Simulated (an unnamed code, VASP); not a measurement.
## Cu in VASP and in the unnamed code

```
CELL_PARAMETERS angstrom
0.00000 1.77639 1.77639
1.77639 0.00000 1.77639
1.77639 1.77639 0.00000
ATOMIC_POSITIONS crystal
Cu 0.00000 0.00000 0.00000
```

Alike in both runs: task single point; functional LDA; k mesh 20 × 20 × 20; occupations gaussian, width 0.1 eV; no spin polarisation.

|  | VASP | unnamed code |
| --- | --- | --- |
| version | VASP 6.6.1 | unnamed code |
| potentials or method | VASP PAW LDA potentials, release 64 (Cu_sv_GW), cutoff 700 eV | scalar-relativistic, plane waves, PAW |
| valence electrons in the cell | 19 | 19 |

VASP gave:

* gap on the k mesh at the Fermi level (eV): none
* pressure (GPa): -9.4

Question: Which values does the unnamed code return?

Answer: gap on the k mesh at the Fermi level (eV): none; pressure (GPa): -5.2.

LDA's correlation is that of Perdew and Zunger in VASP and of Perdew and Wang (1992) in the unnamed code. A gap of «none» marks a metal or a gap that the smearing closes. One of these differences is far larger than is usual between the two programs; its cause wasn't traced.

Time and hardware:

|  | VASP | unnamed code |
| --- | --- | --- |
| wall time | not given | 0.93 s |
| run on | 1 core | 4 threads |
| processor | AMD EPYC 7R43 (Zen 3) | AMD EPYC 7R43 (Zen 3) |
| launch command | `mpirun -np 1 vasp_std > vasp.out` | `dft run input.yaml --threads 4 --pin off --max-ram 10240MiB --backend cpu --events-out ev --progress --plain --runs-dir out` |

Each run was timed once on a host shared with other jobs, which can slow it. A run may also have computed things that aren't shown. The unnamed code was a development build.
